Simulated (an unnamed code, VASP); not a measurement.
# Two plane-wave programs on TiTe2

File INCAR:

```
SYSTEM = TiTe2
PREC     = Accurate       ! precision mode
ENCUT    = 520            ! plane-wave cutoff, eV
EDIFF    = 1E-6           ! SCF threshold, eV
ISMEAR   = 0              ! smearing method
SIGMA    = 0.01           ! smearing width, eV
LREAL    = .False.        ! projectors in reciprocal space
LASPH    = .True.         ! aspherical terms in the spheres
NELM     = 100            ! most SCF steps
ALGO     = Normal         ! electronic algorithm
ISIF     = 2              ! what is computed and relaxed
LWAVE    = .False.        ! write WAVECAR
LCHARG   = .False.        ! write CHGCAR
LDIPOL   = .True.       
IDIPOL   = 3            
DIPOL    = 0.5 0.5 0.285
NBANDS   = 19             ! bands
```

File KPOINTS:

```
regular mesh
0
Gamma
  12 12 1
  0 0 0
```

POSCAR

```
TiTe2
1.0
    3.7673810846      0.0000000000      0.0000000000
   -1.8836905423      3.2626477250      0.0000000000
    0.0000000000      0.0000000000     31.5739865632
Ti Te
1 2
Direct
    0.3333333333      0.6666666667      0.2850447783
    0.6666666667      0.3333333333      0.3408505278
    0.6666666667      0.3333333333      0.2292390288
```

Input for the unnamed code:

```yaml
crystal:
  lattice:
    - [3.7673810846, 0.0, 0.0]
    - [-1.8836905423, 3.262647725, 0.0]
    - [0.0, 0.0, 31.5739865632]
  atoms:
    - { symbol: Ti, position: [0.3333333333, 0.6666666667, 0.2850447783] }
    - { symbol: Te, position: [0.6666666667, 0.3333333333, 0.3408505278] }
    - { symbol: Te, position: [0.6666666667, 0.3333333333, 0.2292390288] }
  periodic: [true, true, false]
kpoints:
  mp_grid: { grid: [12, 12, 1] }
  band_path:
    path:
      - [0.0, 0.0, 0.0]
      - [0.5, 0.0, 0.0]
      - [0.3333333333, 0.3333333333, 0.0]
      - [0.0, 0.421875, 0.0]
    npoints: 1
hamiltonian:
  xc: lda
scf:
  occupations: { method: fixed }
  n_extra_bands: 4
output:
  forces: true
  stress: true
  eigenvalues: true
```

Alike in both runs: task single point; functional LDA; k mesh 12 × 12 × 1; no spin polarisation.

|  | VASP | unnamed code |
| --- | --- | --- |
| version | VASP 6.6.1 | unnamed code |
| potentials or method | VASP PAW LDA potentials, release 64 (Ti_sv, Te) | plane waves, PAW |
| plane-wave cutoff (eV) | 520 | 420 |
| occupations | gaussian, width 0.01 eV | fixed |
| valence electrons in the cell | 24 | 44 |

```csv
,VASP,unnamed code,unnamed code less VASP
gap on the k mesh at the Fermi level (eV),0.17,0.18,+0.004
rms of the force components (eV/Å),0.139,0.156,+0.0174
```

LDA's correlation is that of Perdew and Zunger in VASP and of Perdew and Wang (1992) in the unnamed code. Atom by atom the forces differ by 0.017 eV/Å (rms over components). VASP's potentials hold 24 valence electrons a cell and the unnamed code's 44, so a difference there can come from the potentials and not from the codes.

Spin-orbit coupling is off throughout.

How long it took:

- unnamed code: 8.2 s of wall time on 2 threads of an AMD EPYC 7R13 (Zen 3), started by `dft run input.yaml --threads 2 --pin off --max-ram 20275MiB --backend cpu --events-out ev --progress --plain --runs-dir out`.

Each time is that of a single run on a shared host, so it is rough. A time includes anything else that the run computed. The unnamed code was a development build. These times show the scale of the cost.
